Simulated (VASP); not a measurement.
A run of VASP 6.6.1:

File INCAR:

```
SYSTEM = SbP5
ALGO = Normal ; EDIFF = 1E-7
EDIFFG = -0.04 ; ENCUT = 600
GGA = PE ; IBRION = 2
ISIF = 3 ; ISMEAR = 0
LASPH = .TRUE. ; LCHARG = .FALSE.
LREAL = .FALSE. ; LWAVE = .FALSE.
NELM = 100 ; NSW = 90
PREC = Accurate ; SIGMA = 0.1
```

File KPOINTS:

```
k-points
0
G
  6 6 4
  0 0 0
```

File POSCAR:

```
SbP5
1.0
    4.9490174841      0.0000000000      0.0000000000
   -2.4745087421      4.2859748650      0.0000000000
    0.0000000000      0.0000000000      5.3408535499
Sb P
1 5
Direct
    0.0000000000      0.0000000000      0.0000000000
    0.7379134823      0.0000000000      0.5000000000
    0.2620865177      0.2620865177      0.5000000000
    0.0000000000      0.7379134823      0.5000000000
    0.6666666667      0.3333333333      0.0000000000
    0.3333333333      0.6666666667      0.0000000000
```

Potentials or basis: VASP PAW PBE potentials, release 64 (Sb, P).

Launch:

```sh
$ cat potpaw_PBE.64/Sb/POTCAR potpaw_PBE.64/P/POTCAR > POTCAR
$ mpirun -np 1 vasp_std > vasp.out
```

Hardware: 1 thread of Intel(R) Xeon(R) Platinum 8375C CPU @ 2.90GHz (Ice Lake), with other jobs on the host.

Question: How long does it take, and how much memory?

Answer: Wall time 3 min on 1 thread of Intel(R) Xeon(R) Platinum 8375C CPU @ 2.90GHz (Ice Lake) (shared host), peak memory 0.3 GiB. Counts: scf iterations 49, k points 21, ion steps 5.
